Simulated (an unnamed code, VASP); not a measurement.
## GaN: VASP beside the unnamed code

```
CELL_PARAMETERS angstrom
3.15175 0.00000 0.00000
-1.57587 2.72949 0.00000
0.00000 0.00000 5.13839
ATOMIC_POSITIONS crystal
Ga 0.33333 0.66667 0.00029
Ga 0.66667 0.33333 0.50029
N 0.33333 0.66667 0.37671
N 0.66667 0.33333 0.87671
```

Alike in both runs: functional LDA; k mesh 8 × 8 × 5; no spin polarisation.

The unnamed code relaxed the structure, and its values are those at the end. VASP's run is a single point on that final structure, the one shown.

```csv
,VASP,unnamed code
version,VASP 6.6.1,unnamed code
potentials or method,"VASP PAW LDA potentials, release 64 (Ga_d, N_h)","scalar-relativistic, plane waves, PAW"
plane-wave cutoff (eV),1330,420
occupations,"gaussian, width 0.01 eV",fixed
valence electrons in the cell,36,36
```

|  | VASP | unnamed code | unnamed code less VASP |
| --- | --- | --- | --- |
| gap on the k mesh at the Fermi level (eV) | 2.15 | 2.13 | -0.019 |
| least direct gap on the mesh (eV) | 2.15 | 2.13 | -0.019 |
| pressure (GPa) | 1.2 | 0.0 | -1.19 |

LDA's correlation is that of Perdew and Zunger in VASP and of Perdew and Wang (1992) in the unnamed code.

Cost of the runs:

- unnamed code: 21 s of wall time on 1 thread of an Intel Xeon at 2.3 GHz, started by `dft run input.yaml --threads 1 --pin off --max-ram 4096MiB --backend cpu --events-out ev --progress --plain --runs-dir out`.

Each time is that of a single run on a shared host, so it is rough. The unnamed code's time covers its whole relaxation, of 7 steps. The unnamed code was a development build.
